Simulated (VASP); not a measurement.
# SiNi: single point with LDA

The system is SiNi.

```xyz
4
Lattice="2.9815 0.0000 0.0000 0.0000 3.3235 0.0000 0.0000 0.0000 4.7390" Properties=species:S:1:pos:R:3 pbc="T T T"
Ni    1.4907    1.6617    1.6231
Ni    0.0000    0.0000    3.1159
Si    1.4907    1.6617    3.9957
Si    0.0000    0.0000    0.7433
```

```yaml
Program: VASP 6.6.1
Task: single point
Functional: LDA
Potentials_or_basis: VASP PAW LDA potentials, release 64 (Ni_sv_GW, Si)
Cutoff: 690 eV
k_mesh: 9 × 8 × 6
Occupations: fermi-dirac, width 0.05 eV
Spin: collinear spin, ferromagnetic start
Starting_moments: "[1.0, 1.0, 0.0, 0.0] μB"
Dipole_correction: no
Further_INCAR_settings: ALGO = Normal; EDIFF = 1e-06; NBANDS = 34
```

```
Pressure                                              : -12.2 GPa
Largest force                                         : 0.295 eV/Å
Band gap on the k mesh                                : zero (filled and empty bands overlap)
Net moment                                            : 0.00 μB per cell
Valence electrons inside the program's atomic spheres : Ni 16.47; Si 1.61
```

Forces in eV/Å, atoms in the order of the input:
```
Ni   0.000  0.000 -0.094
Ni   0.000  0.000  0.094
Si   0.000  0.000 -0.295
Si   0.000  0.000  0.295
```

Stress tensor (GPa, compression positive):
```
-10.07   0.00   0.00
  0.00 -11.27   0.00
  0.00   0.00 -15.22
```

Levels at points of the mesh, in eV from the Fermi level:
Spin up:
| k point | band 18 | band 19 | band 20 | band 21 | band 22 | band 23 | band 24 | band 25 | band 26 | band 27 |
| --- | --- | --- | --- | --- | --- | --- | --- | --- | --- | --- |
| (0.00, 0.00, 0.00) | -2.61 | -2.25 | -1.98 | -1.94 | -1.31 | 1.19 | 2.56 | 4.97 | 5.47 | 6.94 |
| (0.00, 0.50, 0.00) | -2.67 | -2.18 | -2.18 | -2.11 | -2.11 | 1.07 | 1.07 | 4.81 | 4.81 | 7.71 |
| (0.00, 0.00, 0.50) | -2.69 | -2.60 | -2.03 | 1.06 | 1.58 | 1.89 | 2.33 | 2.79 | 3.49 | 4.37 |
| (0.00, 0.50, 0.50) | -2.46 | -1.98 | -1.98 | -1.97 | -1.97 | 5.09 | 5.09 | 5.21 | 5.21 | 6.99 |
Spin down:
```csv
k point,band 18,band 19,band 20,band 21,band 22,band 23,band 24,band 25,band 26,band 27
"(0.00, 0.00, 0.00)",-2.61,-2.25,-1.98,-1.94,-1.31,1.19,2.56,4.97,5.47,6.94
"(0.00, 0.50, 0.00)",-2.67,-2.18,-2.18,-2.11,-2.11,1.07,1.07,4.81,4.81,7.71
"(0.00, 0.00, 0.50)",-2.69,-2.60,-2.03,1.06,1.58,1.89,2.33,2.79,3.49,4.37
"(0.00, 0.50, 0.50)",-2.46,-1.98,-1.98,-1.97,-1.97,5.09,5.09,5.21,5.21,6.99
```

Wall time 8.7 min on 1 thread of AMD EPYC 7R32 (Zen 2), on a shared host, peak memory 0.41 GiB.

Caveat: the stress differs along the axes, from -15 to -10 GPa; the moments typed at the start vanished in this run.
